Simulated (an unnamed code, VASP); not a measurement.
**Two plane-wave programs on SrRu3**

```
Sr Ru
1.0
     4.12278    0.00000    0.00000
     0.00000    4.12278    0.00000
     0.00000    0.00000    4.12278
Sr Ru
1 3
Direct
  0.00000 0.00000 0.00000
  0.50000 0.00000 0.50000
  0.00000 0.50000 0.50000
  0.50000 0.50000 0.00000
```

Change from the starting cell: species swapped into the TmIn3 type (Pm-3m, No. 221).

Alike in both runs: functional PBE; k mesh 4 × 4 × 4; occupations gaussian, width 0.1 eV; no spin polarisation.

The unnamed code relaxed the structure, and its values are those at the end. VASP's run is a single point on that final structure, the one shown.

```csv
,VASP,unnamed code
version,VASP 6.6.1,unnamed code
potentials or method,"VASP PAW PBE potentials, release 64 (Sr_sv, Ru_pv)","scalar-relativistic, plane waves, PAW"
plane-wave cutoff (eV),500,420
valence electrons in the cell,52,58
```

VASP gave:

```
gap on the k mesh at the Fermi level (eV) : none
pressure (GPa)                            : 0.5
```

**Question.** What did the unnamed code give for the same quantities?

**Answer.** gap on the k mesh at the Fermi level (eV): none; pressure (GPa): 0.0.

A gap of «none» marks a metal or a gap that the smearing closes. VASP's potentials hold 52 valence electrons a cell and the unnamed code's 58, so a difference there can come from the potentials and not from the codes.

The k mesh is coarse, so the values compare programs but aren't converged.

How long it took:

- unnamed code: 8.4 s of wall time on 1 thread of an Arm Neoverse V1, started by `dft run input.yaml --threads 1 --pin off --max-ram 2048MiB --backend cpu --events-out ev --progress --plain --runs-dir out`.

Each time is that of a single run on a host shared with other jobs, which can slow it. The unnamed code's time covers its whole relaxation, of 5 steps. The unnamed code was a development build. These times show the scale of the cost.
